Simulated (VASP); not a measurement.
Input of a VASP 6.6.1 run:

The input POSCAR:

```
MgO2
1.0
    1.5566181855      0.8987139284      3.5987982411
   -1.5566181855      0.8987139284      3.5987982411
    0.0000000000     -1.7974278569      3.5987982411
Mg O
1 2
Direct
    0.0000000000      0.0000000000      0.0000000000
    0.4287860000      0.4287860000      0.4287860000
    0.5712140000      0.5712140000      0.5712140000
```

File INCAR.step1:

```
PREC = Accurate
ENCUT = 920
ISMEAR = 0
SIGMA = 0.05
LREAL = F
LASPH = T
NELM = 120
NBANDS = 18
GGA = PE
ALGO = Normal
EDIFF = 1E-5
LWAVE = T
LCHARG = F
GGA_COMPAT = F
```

Contents of INCAR.step2:

```
PREC = Accurate
ENCUT = 920
EDIFF = 1E-6
ISMEAR = 0
SIGMA = 0.05
LREAL = F
LASPH = T
NELM = 120
ALGO = Normal
ISIF = 2
LWAVE = F
LCHARG = F
METAGGA = R2SCAN
LMIXTAU = T
NBANDS = 18
ISTART = 1
GGA_COMPAT = F
```

File KPOINTS:

```
regular mesh
0
Gamma
  12 12 12
```

Potentials or basis: VASP PAW PBE potentials, release 64 (Mg_sv, O).

Run with:

```sh
$ cat potpaw_PBE.64/Mg_sv/POTCAR potpaw_PBE.64/O/POTCAR > POTCAR
$ cp INCAR.step1 INCAR
$ mpirun -np 1 vasp_std > vasp.out
$ cp INCAR.step2 INCAR
$ mpirun -np 1 vasp_std > vasp.out
```

Question: Predict the band gap on the k mesh.

Answer: 2.21 eV.

Question: What does it give for the largest force?

Answer: 1.100 eV/Å.

Question: Estimate the pressure.

Answer: -3.6 GPa.

Stress tensor (GPa, compression positive):
```
  4.06   0.00   0.00
  0.00   4.06   0.00
  0.00   0.00 -18.93
```

Caveat: the cell differs from its parent crystal (strain -0.030 along x and y, +0.030 along z); the stress differs along the axes, from -19 to 4 GPa; the PAW data sets were made with another functional, which shifts forces and pressure a little. A k mesh can miss the band edges.

The r2SCAN single point behind this (3 atoms in its input) took 13 min on one MPI rank of AMD EPYC 9R45 (Zen 5). The host was shared, so the time is rough.
